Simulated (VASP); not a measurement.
# Si23HO47 (a cell with a defect) in VASP: single point with PBEsol

Aim: the single point of Si23HO47 (a cell with a defect) with PBEsol.

Everything below comes from runs of VASP 6.6.1. Logs are shortened: lines on timing, memory, paths and dates and some standing lists are left out, and cuts for length are marked.

### Step 1. The cell of the first run

The cell holds a defect, 71 atoms: a = 9.902 Å, b = 9.902 Å, c = 10.886 Å, α = 90.00°, β = 90.00°, γ = 120.00°.

### Step 2. Single point, PBEsol, collinear spin

INCAR

```
SYSTEM = Si23HO47
ALGO     = Normal         ! electronic algorithm
EDIFF    = 1E-6           ! SCF threshold, eV
ENCUT    = 520            ! plane-wave cutoff, eV
GGA      = PS             ! functional
GGA_COMPAT= .FALSE.      
ISIF     = 2              ! what is computed and relaxed
ISMEAR   = -1             ! smearing method
ISPIN    = 2              ! spin polarisation
ISYM     = 0            
LASPH    = .TRUE.         ! aspherical terms in the spheres
LCHARG   = .FALSE.        ! write CHGCAR
LORBIT   = 11             ! projections on sites
LREAL    = Auto         
LWAVE    = .FALSE.        ! write WAVECAR
MAGMOM   = 0 0 0 0 0 0 0 0 0 0 0 0 0 0 0 0 0.2 0 0 0 0 0 0 0 0 0 0 0 0 0 0 0.2 0 0 0 0 0 0 0 0 0 0 0 0 0 0 0 0 0 0 0.2 0 0 0 0 0 0 0 0.2 0 0 0 0 0 0 0 0 0 0 0 0.2 ! initial moments
NBANDS   = 232            ! bands
NCORE    = 4            
NELM     = 200            ! most SCF steps
NUPDOWN  = 1.0            ! fixed moment
PREC     = Accurate       ! precision mode
SIGMA    = 0.05           ! smearing width, eV
```

KPOINTS

```
Automatic mesh
0
Gamma
  1 1 1
  0.25 0.25 0.25
```

POSCAR

```
Si23HO47
1.0
    9.9016390000      0.0000000000      0.0000000000
   -4.9508190000      8.5750710000      0.0000000000
    0.0000000000      0.0000000000     10.8858800000
Si O H
23 47 1
Direct
    0.2297360000      0.9979240000      0.1647980000
    0.2345320000      0.0039380000      0.6686770000
    0.2358150000      0.5002290000      0.1650360000
    0.2397530000      0.5076180000      0.6660480000
    0.7340580000      0.9912920000      0.1671990000
    0.7360430000      0.0070480000      0.6595560000
    0.7390990000      0.4884100000      0.1738490000
    0.7371240000      0.5041950000      0.6665220000
    0.9984270000      0.2367350000      0.3295450000
    0.0049800000      0.2402530000      0.8297290000
    0.0012970000      0.7373800000      0.3347710000
    0.0027180000      0.7342350000      0.8339800000
    0.5026160000      0.2386690000      0.8331260000
    0.4970910000      0.7320080000      0.3356060000
    0.5060950000      0.7413240000      0.8337620000
    0.2679280000      0.2678420000      0.9978510000
    0.2661100000      0.2677970000      0.4993730000
    0.2689770000      0.7677110000      0.9991580000
    0.2683460000      0.7717700000      0.5008550000
    0.7652710000      0.2569420000      0.9986810000
    0.7607800000      0.2729230000      0.4900770000
    0.7609560000      0.7499570000      0.0049410000
    0.7631310000      0.7654650000      0.4996630000
    0.2089850000      0.1355380000      0.1043250000
    0.2046640000      0.1360780000      0.6083410000
    0.2099290000      0.6358070000      0.1059270000
    0.2078030000      0.6389940000      0.6070050000
    0.7033560000      0.1178010000      0.0983590000
    0.7020130000      0.1352140000      0.5937170000
    0.6983700000      0.6122290000      0.1087220000
    0.7086630000      0.6395640000      0.6109460000
    0.3261300000      0.0408730000      0.2942510000
    0.3667130000      0.0772540000      0.7754270000
    0.3614080000      0.5705050000      0.2765330000
    0.3727300000      0.5813000000      0.7719450000
    0.8643790000      0.0720260000      0.2741010000
    0.8718800000      0.0843070000      0.7628660000
    0.8735810000      0.5724080000      0.2765290000
    0.8718960000      0.5730380000      0.7708050000
    0.4321900000      0.2988220000      0.9408700000
    0.4296340000      0.7957860000      0.4429300000
    0.4330390000      0.7996950000      0.9411720000
    0.9215500000      0.3015250000      0.4287600000
    0.9290350000      0.2908010000      0.9397560000
    0.9253920000      0.7936930000      0.4405470000
    0.9235900000      0.7792040000      0.9455880000
    0.1290090000      0.2106130000      0.3957890000
    0.1375350000      0.2095490000      0.8894130000
    0.1382910000      0.7144760000      0.3927720000
    0.1390850000      0.7079040000      0.8905970000
    0.6219280000      0.2235240000      0.3836370000
    0.6364360000      0.2090270000      0.8906130000
    0.6292120000      0.6999120000      0.3942180000
    0.6339060000      0.7050050000      0.8955290000
    0.0717620000      0.3632520000      0.2190900000
    0.0781860000      0.3773570000      0.7280650000
    0.0635410000      0.8644010000      0.2226230000
    0.0730110000      0.8711020000      0.7309720000
    0.5849210000      0.3424410000      0.2417990000
    0.5755430000      0.3695640000      0.7254710000
    0.5710950000      0.8612650000      0.2273880000
    0.5803210000      0.8749390000      0.7280230000
    0.2977300000      0.4301420000      0.0581210000
    0.2944790000      0.4311440000      0.5596830000
    0.2927540000      0.9288610000      0.0578610000
    0.2947320000      0.9308310000      0.5634450000
    0.7969280000      0.4159120000      0.0662390000
    0.7921200000      0.4327170000      0.5555880000
    0.7955940000      0.9115870000      0.0687400000
    0.7909150000      0.9295420000      0.5537000000
    0.4121500000      0.2924820000      0.4433780000
```

Potentials or basis: VASP PAW PBE potentials, release 64 (Si, O, H).

The run is started by

```
$ cat potpaw_PBE.64/Si/POTCAR potpaw_PBE.64/O/POTCAR potpaw_PBE.64/H/POTCAR > POTCAR
$ mpirun -np 4 vasp_std > vasp.out
```

OUTCAR:

```text
SYSTEM = Si23HO47
   EDIFF = 1E-6
   ENCUT = 520
   GGA = PS
   ISIF = 2
   ISMEAR = -1
   ISPIN = 2
   ISYM = 0
   LASPH = .TRUE.
   LORBIT = 11
   LREAL = Auto
   NELM = 200
   NUPDOWN = 1.0
   PREC = Accurate

 ion  position               nearest neighbor table
   1  0.230  0.998  0.165-  24 1.62  65 1.62  32 1.63  57 1.64  11 3.06  18 3.08  16 3.09
   2  0.235  0.004  0.669-  25 1.62  66 1.62  33 1.62  58 1.63  13 3.08  17 3.08  19 3.08  12 3.08

   3  0.236  0.500  0.165-  55 1.62  26 1.62  63 1.62  34 1.62   9 3.07  16 3.07  14 3.08  18 3.08

   4  0.240  0.508  0.666-  56 1.62  27 1.62  64 1.62  35 1.62  19 3.07  10 3.07  15 3.09  17 3.10
[... 70 lines left out ...]
  58  0.073  0.871  0.731-  12 1.62   2 1.63
  59  0.585  0.342  0.242-   7 1.66
  60  0.576  0.370  0.725-   8 1.62  13 1.62
  61  0.571  0.861  0.227-   5 1.62  14 1.62
  62  0.580  0.875  0.728-   6 1.62  15 1.63
  63  0.298  0.430  0.058-  16 1.62   3 1.62
  64  0.294  0.431  0.560-   4 1.62  17 1.63
  65  0.293  0.929  0.058-  18 1.62   1 1.62
  66  0.295  0.931  0.563-  19 1.61   2 1.62
  67  0.797  0.416  0.066-  20 1.62   7 1.62
  68  0.792  0.433  0.556-  21 1.62   8 1.63
  69  0.796  0.912  0.069-  22 1.62   5 1.62
  70  0.791  0.930  0.554-  23 1.62   6 1.62
  71  0.412  0.292  0.443-  17 1.47

IMPORTANT INFORMATION: All symmetrisations will be switched off!
NOSYMM: (Re-)initialisation of all symmetry stuff for point group C_1.

----------------------------------------------------------------------------------------

                                     Primitive cell

  volume of cell :     924.2902

  direct lattice vectors                    reciprocal lattice vectors
     9.901639000  0.000000000  0.000000000     0.100993381  0.058308549  0.000000000
    -4.950819000  8.575071000  0.000000000     0.000000000  0.116617110  0.000000000
     0.000000000  0.000000000 10.885880000     0.000000000  0.000000000  0.091862119

  length of vectors
     9.901639000  9.901638825 10.885880000     0.116617108  0.116617110  0.091862119

  position of ions in fractional coordinates (direct lattice)
     0.229736000  0.997924000  0.164798000
     0.234532000  0.003938000  0.668677000
     0.235815000  0.500229000  0.165036000
     0.239753000  0.507618000  0.666048000
     0.734058000  0.991292000  0.167199000
     0.736043000  0.007048000  0.659556000
[... 63 lines left out ...]
     0.790915000  0.929542000  0.553700000
     0.412150000  0.292482000  0.443378000

  ion indices of the primitive-cell ions
   primitive index   ion index
                 1           1
                 2           2
                 3           3
                 4           4
                 5           5
                 6           6
[... 63 lines left out ...]
                70          70
                71          71

----------------------------------------------------------------------------------------

 KPOINTS: Automatic mesh

Automatic generation of k-mesh.
 Grid dimensions read from file:
 generate k-points for:    1    1    1

 Generating k-lattice:

  Cartesian coordinates                     Fractional coordinates (reciprocal lattice)
     0.100993381  0.058308549  0.000000000     1.000000000 -0.000000000  0.000000000
     0.000000000  0.116617110  0.000000000     0.000000000  1.000000000  0.000000000
     0.000000000  0.000000000  0.091862119     0.000000000  0.000000000  1.000000000

  Length of vectors
     0.116617108  0.116617110  0.091862119
[... 40 lines left out ...]
   NFREE  =      0    steps in history (QN), initial steepest desc. (CG)
   ISIF   =      2    stress and relaxation
   ISYM   =      0    0-nonsym 1-usesym 2-fastsym
   POTIM  = 0.5000    time-step for ionic-motion
   TEBEG  =    0.0;   TEEND  =   0.0 temperature during run
   PSTRESS=    0.0 pullay stress
   NELECT =     375.0000    total number of electrons
   NUPDOWN=       1.0000    fix difference up-down
   EMIN   =  10.00;   EMAX   =-10.00  energy-range for DOS
   EFERMI =   0.00;   METHOD = LEGACY
   ISMEAR =    -1;   SIGMA  =   0.05  broadening in eV -4-tet -1-fermi 0-gaus
   EFERMI_NEDOS =   21; number of points for ismear=-14 and -15
   IALGO  =     38    algorithm
   IMIX   =      4    mixing-type and parameters
     AMIX     =   0.40;   BMIX     =  1.00
     AMIX_MAG =   1.60;   BMIX_MAG =  1.00
  volume/ion in A,a.u.               =      13.02        87.85
  Fermi-wavevector in a.u.,A,eV,Ry     =   1.211944  2.290242 19.984342  1.468808
  Thomas-Fermi vector in A             =   2.347443
   LORBIT       =     11    0 simple, 1 ext, 2 COOP (PROOUT), +10 PAW based schemes
   GGA     = PS    functional components
   LHFCALC =     F    Hartree Fock is set to
   AEXX    =    0.0000 exact exchange contribution
   IVDW    =     0    specifies the selected vdW correction
   LEPSILON=     F    determine dielectric tensor
   LRPA    =     F    only Hartree local field effects (RPA)
 spin polarized calculation
  energy-cutoff  :      520.00
  volume of cell :      924.29
 maximum number of plane-waves:     24895
 NGX is ok and might be reduce to    80

 number of electron     374.9999992 magnetization       1.0000000

 Free energy of the ion-electron system (eV)
  ---------------------------------------------------
  ext. energy  EPLUGINS =         0.00000000
  ---------------------------------------------------
  free energy    TOTEN  =      -567.49650533 eV

  energy without entropy =     -567.45194010  energy(sigma->0) =     -567.47422272

 E-fermi :   1.1482     XC(G=0):  -9.2114

 val. band max:        1.0325431817   @ k =   0.5000  -0.2500   0.2500
 cond. band min:       1.2465114418   @ k =   0.2500   0.5000   0.2500
 fundamental gap:      0.2139682601
 Fermi energy:         1.2157835753

 spin component 1

 k-point     1 :       0.2500    0.2500    0.2500
  band No.  band energies     occupation
      1     -18.5806      1.00000
      2     -18.4264      1.00000
      3     -18.4019      1.00000
      4     -18.3511      1.00000
      5     -18.2550      1.00000
      6     -18.2088      1.00000
[... 1201 lines left out ...]
    198       9.1352      0.00000
    199       9.2107      0.00000
 Fermi energy:         1.1481715482

 spin component 2

 k-point     1 :       0.2500    0.2500    0.2500
  band No.  band energies     occupation
      1     -18.5618      1.00000
      2     -18.4200      1.00000
      3     -18.3834      1.00000
      4     -18.3440      1.00000
      5     -18.2492      1.00000
      6     -18.1765      1.00000
[... 1201 lines left out ...]
    198       9.1493      0.00000
    199       9.2241      0.00000
 [bands above 199 left out]

------------------------ aborting loop because EDIFF is reached ----------------------------------------

  FORCE on cell =-STRESS in cart. coord.  units (eV):
  Direction    XX          YY          ZZ          XY          YZ          ZX
  --------------------------------------------------------------------------------------
  -------------------------------------------------------------------------------------
  Total        2.7677251      3.1668352     -1.1512720      2.7300242      4.3952105     -4.3581184
  in kB        4.7976126      5.4894355     -1.9956306      4.7322613      7.6187181     -7.5544221
  external PRESSURE =       2.7638058 kB  Pullay stress =       0.0000000 kB

 VOLUME and BASIS-vectors are now :
 -----------------------------------------------------------------------------
  energy-cutoff  :      520.00
  volume of cell :      924.29
      direct lattice vectors                 reciprocal lattice vectors
     9.901639000  0.000000000  0.000000000     0.100993381  0.058308549  0.000000000
    -4.950819000  8.575071000  0.000000000     0.000000000  0.116617110  0.000000000
     0.000000000  0.000000000 10.885880000     0.000000000  0.000000000  0.091862119

 POSITION                                       TOTAL-FORCE (eV/Angst)
 -----------------------------------------------------------------------------------
     -2.66578      8.55727      1.79397        -0.081837     -0.016186     -0.231180
      2.30275      0.03377      7.27914        -0.042357      0.020825     -0.002698
     -0.14159      4.28950      1.79656        -0.046104     -0.006563      0.056200
     -0.13918      4.35286      7.25052        -0.012769     -0.015871     -0.044095
      2.36067      8.50040      1.82011        -0.099334      0.107485      0.061210
      7.25314      0.06044      7.17985         0.134316     -0.268587      0.051224
[... 63 lines left out ...]
      3.22936      7.97089      6.02751        -0.058495      0.084958      0.019617
      2.63294      2.50805      4.82656         0.008875      0.008483     -0.005751
 -----------------------------------------------------------------------------------
    total drift:                               -0.021238      0.014532     -0.000949

  FREE ENERGIE OF THE ION-ELECTRON SYSTEM (eV)
  ---------------------------------------------------
  free  energy   TOTEN  =      -567.4965053292 eV

  energy  without entropy=     -567.4519401032  energy(sigma->0) =     -567.47422272

 total charge

# of ion       s       p       d       tot
------------------------------------------
    1        0.658   1.005   0.000   1.663
    2        0.646   0.996   0.000   1.642
    3        0.647   0.997   0.000   1.644
    4        0.649   1.004   0.000   1.652
    5        0.647   1.004   0.000   1.651
    6        0.642   0.988   0.000   1.631
[... 63 lines left out ...]
   70        1.545   3.681   0.000   5.226
   71        0.569   0.016   0.000   0.585
--------------------------------------------------
tot         88.282 194.433   0.000 282.715

 magnetization (x)

# of ion       s       p       d       tot
------------------------------------------
    1       -0.005  -0.009   0.000  -0.014
    2       -0.000  -0.000   0.000  -0.000
    3       -0.000  -0.000   0.000  -0.000
    4       -0.000   0.000   0.000   0.000
    5       -0.000  -0.000   0.000  -0.000
    6       -0.000  -0.000   0.000  -0.000
[... 63 lines left out ...]
   70       -0.000   0.000   0.000   0.000
   71        0.002   0.000   0.000   0.003
--------------------------------------------------
tot         -0.004   0.799   0.000   0.795
```

Wall time 80 min (4 MPI ranks of AMD EPYC 7R13 (Zen 3), shared host); peak memory 0.75 GiB.

What came out:

- Free energy: -567.4965 eV
- Pressure: 0.3 GPa
- Largest force: 1.103 eV/Å
- Net moment: 1.00 μB per cell
- Site moments: Si -0.01, -0.00, +0.00 (each value once); O +0.01, +0.00, +0.02, -0.01, +0.68, -0.00, +0.23, +0.12, -0.28 (each value once); H +0.00 μB
- Valence electrons inside the program's atomic spheres: Si 1.66, 1.64, 1.65, 1.63 (each value once); O 5.22, 5.21, 5.23, 5.19, 5.20, 4.88, 4.84, 5.18, 4.85 (each value once); H 0.58

Forces on the atoms (eV/Å):
```
Si  -0.082 -0.016 -0.231
Si  -0.042  0.021 -0.003
Si  -0.046 -0.007  0.056
Si  -0.013 -0.016 -0.044
Si  -0.099  0.107  0.061
Si   0.134 -0.269  0.051
Si   0.266 -0.310  0.077
Si   0.107 -0.076 -0.137
Si  -0.099  0.000  0.066
Si  -0.011  0.098  0.072
Si  -0.023 -0.050  0.077
Si  -0.005 -0.107 -0.044
Si   0.077  0.011 -0.030
Si   0.042 -0.031 -0.027
Si   0.003 -0.045  0.025
Si  -0.020  0.054 -0.023
Si   0.079  0.042 -0.105
Si   0.016 -0.041 -0.017
Si   0.022 -0.026  0.024
Si  -0.097  0.170  0.188
Si  -0.263  0.450 -0.365
Si  -0.024  0.053 -0.085
Si   0.010 -0.069 -0.025
O    0.002 -0.015  0.054
O   -0.018 -0.009  0.020
O   -0.012  0.032  0.000
O   -0.018  0.010  0.004
O    0.026 -0.063 -0.041
O   -0.221  0.104 -0.154
O   -0.046 -0.096  0.076
O   -0.042  0.070 -0.002
O    0.134  0.119  0.239
O    0.004 -0.036  0.006
O   -0.001 -0.021 -0.004
O    0.016  0.004  0.018
O    0.032 -0.043 -0.009
O   -0.058 -0.028 -0.072
O    0.014 -0.013 -0.037
O    0.014  0.042  0.072
O   -0.016  0.014  0.058
O    0.007  0.033  0.024
O    0.023  0.008  0.002
O    0.141  0.068  0.096
O    0.089 -0.029 -0.060
O    0.018  0.026  0.004
O   -0.011  0.027  0.052
O    0.045 -0.034  0.024
O    0.033 -0.032 -0.003
O    0.029  0.019 -0.029
O    0.030  0.010  0.006
O   -0.399 -0.085 -0.705
O   -0.010 -0.021 -0.053
O    0.011  0.023  0.002
O    0.017 -0.002  0.003
O    0.009  0.035 -0.052
O   -0.014 -0.025  0.000
O    0.014  0.003 -0.024
O   -0.014  0.010 -0.006
O    0.116 -0.397  1.023
O   -0.059 -0.037  0.038
O   -0.018 -0.041 -0.013
O   -0.015  0.051 -0.042
O    0.022 -0.001 -0.032
O   -0.006  0.026  0.021
O   -0.025  0.046  0.045
O    0.009  0.019 -0.009
O    0.122  0.127 -0.226
O    0.092  0.115  0.140
O    0.052 -0.051 -0.031
O   -0.058  0.085  0.020
H    0.009  0.008 -0.006
```

Caveat: the k points lie up to 0.37 Å⁻¹ apart; the PAW data sets were made with another functional, which shifts forces and pressure a little; the total moment is fixed, so each spin has its own Fermi level and the state may be an excited one.
